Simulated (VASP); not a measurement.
# NbSb (F-43m) in VASP: settings compared, part 2 of 2

VASP 6.6.1.

### Step 5. Single point, PBE+D3(BJ)

This run uses another cell than the first one, of 31.17 Å³/atom.

Input file INCAR:

```
ALGO     = Normal         # electronic algorithm
EDIFF    = 1E-6           # SCF threshold, eV
ENCUT    = 500            # plane-wave cutoff, eV
GGA      = PE             # functional
GGA_COMPAT= False        
ISIF     = 2              # what is computed and relaxed
ISMEAR   = -5             # smearing method
IVDW     = 12             # dispersion correction
LASPH    = True           # aspherical terms in the spheres
LCHARG   = False          # write CHGCAR
LREAL    = False          # projectors in reciprocal space
LWAVE    = False          # write WAVECAR
NBANDS   = 16             # bands
NELM     = 120            # most SCF steps
PREC     = Accurate       # precision mode
SIGMA    = 0.1            # smearing width, eV
```

Input file KPOINTS:

```
k-points
0
Gamma
  10 10 10
```

Input file POSCAR:

```
NbSb
1.0
    0.0000000000      3.1470179345      3.1470179345
    3.1470179345      0.0000000000      3.1470179345
    3.1470179345      3.1470179345      0.0000000000
Nb Sb
1 1
Direct
    0.0000000000      0.0000000000      0.0000000000
    0.2500000000      0.2500000000      0.2500000000
```

Potentials or basis: VASP PAW PBE potentials, release 64 (Nb_sv, Sb).

Run with:

```
$ cat potpaw_PBE.64/Nb_sv/POTCAR potpaw_PBE.64/Sb/POTCAR > POTCAR
$ mpirun -np 1 vasp_std > vasp.out
```

OUTCAR:

```text
EDIFF = 1E-6
   ENCUT = 500
   GGA = PE
   ISIF = 2
   ISMEAR = -5
   IVDW = 12
   LASPH = True
   LREAL = False
   NELM = 120
   PREC = Accurate
 IVDW          = 12

 ion  position               nearest neighbor table
   1  0.000  0.000  0.000-   2 2.73   2 2.73   2 2.73   2 2.73
   2  0.250  0.250  0.250-   1 2.73   1 2.73   1 2.73   1 2.73

  LATTYP: Found a face centered cubic cell.
 ALAT       =     6.2940358690

  Lattice vectors:

 A1 = (   0.0000000000,   3.1470179345,   3.1470179345)
 A2 = (   3.1470179345,   0.0000000000,   3.1470179345)
 A3 = (   3.1470179345,   3.1470179345,   0.0000000000)

Analysis of symmetry for initial positions (statically):
=====================================================================
 Subroutine PRICEL returns:
 Original cell was already a primitive cell.

 Routine SETGRP: Setting up the symmetry group for a
 face centered cubic supercell.

 Subroutine GETGRP returns: Found 24 space group operations
 (whereof 24 operations were pure point group operations)
 out of a pool of 48 trial point group operations.

The static configuration has the point symmetry T_d .

Analysis of symmetry for dynamics (positions and initial velocities):
=====================================================================
 Subroutine PRICEL returns:
 Original cell was already a primitive cell.

 Routine SETGRP: Setting up the symmetry group for a
 face centered cubic supercell.

 Subroutine GETGRP returns: Found 24 space group operations
 (whereof 24 operations were pure point group operations)
 out of a pool of 48 trial point group operations.

The dynamic configuration has the point symmetry T_d .

 Subroutine INISYM returns: Found 24 space group operations
 (whereof 24 operations are pure point group operations),
 and found     1 'primitive' translations

----------------------------------------------------------------------------------------

[... 112 lines left out ...]
   IMIX   =      4    mixing-type and parameters
     AMIX     =   0.40;   BMIX     =  1.00
     AMIX_MAG =   1.60;   BMIX_MAG =  1.00
  volume/ion in A,a.u.               =      31.17       210.33
  Fermi-wavevector in a.u.,A,eV,Ry     =   1.082073  2.044821 15.930808  1.170881
  Thomas-Fermi vector in A             =   2.218105
   LORBIT       =      0    0 simple, 1 ext, 2 COOP (PROOUT), +10 PAW based schemes
   GGA     = PE    functional components
   LHFCALC =     F    Hartree Fock is set to
   AEXX    =    0.0000 exact exchange contribution
   IVDW    =    12    specifies the selected vdW correction
   LEPSILON=     F    determine dielectric tensor
   LRPA    =     F    only Hartree local field effects (RPA)
 non-spin polarized calculation
 Fermi weights with tetrahedron method with Bloechl corrections
  energy-cutoff  :      500.00
  volume of cell :       62.33
 maximum number of plane-waves:      1596
   NGX = 17   NGY = 17   NGZ = 17

 number of electron      17.9999998 magnetization

 Free energy of the ion-electron system (eV)
  ---------------------------------------------------
  ext. energy  EPLUGINS =         0.00000000
  ---------------------------------------------------
  free energy    TOTEN  =       -12.53253316 eV

  energy without entropy =      -12.53253316  energy(sigma->0) =      -12.53253316

 E-fermi :   5.8692     XC(G=0):  -9.3427

 val. band max:        5.8669083144   @ k =   0.0000   0.0000   0.0000
 cond. band min:       5.8427741775   @ k =   0.3000   0.0000   0.0000
 fundamental gap:     -0.0241341369
 Fermi energy:         5.8692167058

 k-point     1 :       0.0000    0.0000    0.0000
  band No.  band energies     occupation
      1     -49.5818      2.00000
      2     -25.6539      2.00000
      3     -25.6539      2.00000
      4     -25.6539      2.00000
      5      -4.2040      2.00000
      6       3.1830      2.00000
[... 433 lines left out ...]
      3     -25.6627      2.00000
      4     -25.6621      2.00000
      5      -3.2881      2.00000
      6       2.0949      2.00000
[... 8 lines left out ...]
     15      12.2051      0.00000
     16      14.7268      0.00000

 [... further k-points ...]

------------------------ aborting loop because EDIFF is reached ----------------------------------------

 Edisp (eV)   -0.87749

 E8    (eV) :    -0.4190

  FORCE on cell =-STRESS in cart. coord.  units (eV):
  Direction    XX          YY          ZZ          XY          YZ          ZX
  --------------------------------------------------------------------------------------
  -------------------------------------------------------------------------------------
  Total      -1.04058    -1.04058    -1.04058     0.00000     0.00000     0.00000
  in kB     -26.74585   -26.74585   -26.74585     0.00000     0.00000     0.00000
  external pressure =      -26.75 kB  Pullay stress =        0.00 kB

 VOLUME and BASIS-vectors are now :
 -----------------------------------------------------------------------------
  energy-cutoff  :      500.00
  volume of cell :       62.33
      direct lattice vectors                 reciprocal lattice vectors
     0.000000000  3.147017935  3.147017935    -0.158880569  0.158880569  0.158880569
     3.147017935  0.000000000  3.147017935     0.158880569 -0.158880569  0.158880569
     3.147017935  3.147017935  0.000000000     0.158880569  0.158880569 -0.158880569

 POSITION                                       TOTAL-FORCE (eV/Angst)
 -----------------------------------------------------------------------------------
      0.00000      0.00000      0.00000         0.000000      0.000000      0.000000
      1.57351      1.57351      1.57351        -0.000000     -0.000000     -0.000000
 -----------------------------------------------------------------------------------
    total drift:                                0.000000      0.000000      0.000000

  FREE ENERGIE OF THE ION-ELECTRON SYSTEM (eV)
  ---------------------------------------------------
  free  energy   TOTEN  =       -13.4100207563 eV

  energy  without entropy=      -13.4100207563  energy(sigma->0) =      -13.41002076
```

stdout:

```text
POSCAR found type information on POSCAR NbSb
 POSCAR found :  2 types and       2 ions
 scaLAPACK will be used
 LDA part: xc-table for (Slater+PW92), standard interpolation
 POSCAR, INCAR and KPOINTS ok, starting setup
 FFT: planning ... GRIDC
 FFT: planning ... GRID_SOFT
 FFT: planning ... GRID
 WAVECAR not read
 entering main loop
 -----------------------------------------------------------------------------
|                                                                             |
|           W    W    AA    RRRRR   N    N  II  N    N   GGGG   !!!           |
|           W    W   A  A   R    R  NN   N  II  NN   N  G    G  !!!           |
|           W    W  A    A  R    R  N N  N  II  N N  N  G       !!!           |
|           W WW W  AAAAAA  RRRRR   N  N N  II  N  N N  G  GGG   !            |
|           WW  WW  A    A  R   R   N   NN  II  N   NN  G    G                |
|           W    W  A    A  R    R  N    N  II  N    N   GGGG   !!!           |
|                                                                             |
|     Tetrahedron method does not include variations of the Fermi             |
|     occupations, so forces and stress will be inaccurate. We suggest        |
|     using a different smearing scheme ISMEAR = 1 or 2 for metals in         |
|     relaxations.                                                            |
|                                                                             |
 -----------------------------------------------------------------------------
```

It took 28 s on 1 thread of Intel Xeon (Emerald Rapids), shared host; peak memory 0.21 GiB.

What came out:

| Property | Result |
| --- | --- |
| Free energy | -13.4100 eV |
| Pressure | -2.7 GPa |
| Band gap on the k mesh | zero (bands 9 and 10 overlap by 0.32 eV) |
| Dispersion energy per atom | -0.439 eV |

Levels at points of the mesh, in eV from the Fermi level:
```csv
k point,band 7,band 8,band 9,band 10,band 11,band 12
"(0.00, 0.00, 0.00)",-2.69,-2.69,0.00,0.00,2.82,5.07
"(0.50, 0.00, 0.00)",-2.38,-2.38,0.21,0.21,0.36,2.87
"(0.50, 0.50, 0.00)",-1.68,-1.68,-0.74,0.42,0.45,1.03
```

Caveat: spin-orbit coupling is left out, which moves the levels of the heavy elements; tetrahedron occupations give inexact forces and stress in metals.

### Step 6. The runs side by side

| level | cell | smearing | gap on the mesh (eV) | pressure (GPa) |
| --- | --- | --- | --- | --- |
| PBE | a = 4.421 Å, angles 60.0°, 2 atoms | gaussian 0.05 eV | none | 1.3 |
| PBE+D3(BJ) | a = 4.451 Å, angles 60.0°, 2 atoms | gaussian 0.05 eV | none | -2.7 |
| PBE | a = 3.936 Å, angles 60.0°, 2 atoms | gaussian 0.05 eV | none | 53.3 |
| PBE+D3(BJ) | a = 4.451 Å, angles 60.0°, 2 atoms | tetrahedron | none | -2.7 |

Alike in all rows: task single point; potentials or basis VASP PAW PBE potentials, release 64 (Nb_sv, Sb); no spin polarisation; k mesh 10 × 10 × 10; cutoff (eV) 500.

Caveats: spin-orbit coupling is left out, which moves the levels of the heavy elements; the cell stands under pressure (at least some runs); tetrahedron occupations give inexact forces and stress in metals (at least some runs).

Absolute energies hang on the potentials; compare differences alone.

The gap in the log of VASP goes by the Fermi energy; the results here count the filled bands.